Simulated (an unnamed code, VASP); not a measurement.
## One calculation of SnTe2, two programs

```
CELL_PARAMETERS angstrom
4.19109 0.00000 0.00000
-2.09555 3.62959 0.00000
0.00000 0.00000 12.01588
ATOMIC_POSITIONS crystal
Sn 0.33333 0.66667 0.12021
Sn 0.66667 0.33333 0.62021
Te 0.66667 0.33333 0.97432
Te 0.00000 0.00000 0.27126
Te 0.33333 0.66667 0.47432
Te 0.00000 0.00000 0.77126
```

Alike in both runs: functional PBE; dispersion D3(BJ); k mesh 12 × 12 × 4; occupations gaussian, width 0.1 eV; no spin polarisation.

The unnamed code relaxed the structure, and its values are those at the end. VASP's run is a single point on that final structure, the one shown.

|  | VASP | unnamed code |
| --- | --- | --- |
| version | VASP 6.6.1 | unnamed code |
| potentials or method | VASP PAW PBE potentials, release 64 (Sn_d, Te) | scalar-relativistic, plane waves, PAW |
| plane-wave cutoff (eV) | 520 | 420 |
| valence electrons in the cell | 52 | 92 |

|  | VASP | unnamed code | unnamed code less VASP |
| --- | --- | --- | --- |
| gap on the k mesh at the Fermi level (eV) | none | none | - |
| pressure (GPa) | 0.0 | 0.0 | 0.00 |
| rms of the force components (eV/Å) | 0.006 | 0.000 | -0.0061 |

A gap of «none» marks a metal or a gap that the smearing closes. VASP's potentials hold 52 valence electrons a cell and the unnamed code's 92, so a difference there can come from the potentials and not from the codes.

Neither program's run includes spin-orbit coupling.

How long it took:

|  | unnamed code | VASP |
| --- | --- | --- |
| wall time | 27 s | not given |
| run on | 4 threads | 1 core |
| processor | Intel Xeon Platinum 8488C (Sapphire Rapids) | Intel Xeon Platinum 8488C (Sapphire Rapids) |
| launch command | `dft run input.yaml --threads 4 --pin off --max-ram 8192MiB --backend cpu --events-out ev --progress --plain --runs-dir out` | `mpirun -np 1 vasp_std > vasp.out` |

Each time is that of a single run on a shared host, so it is rough. The unnamed code's time covers its whole relaxation, of 2 steps. The unnamed code was a development build. These times show the scale of the cost.
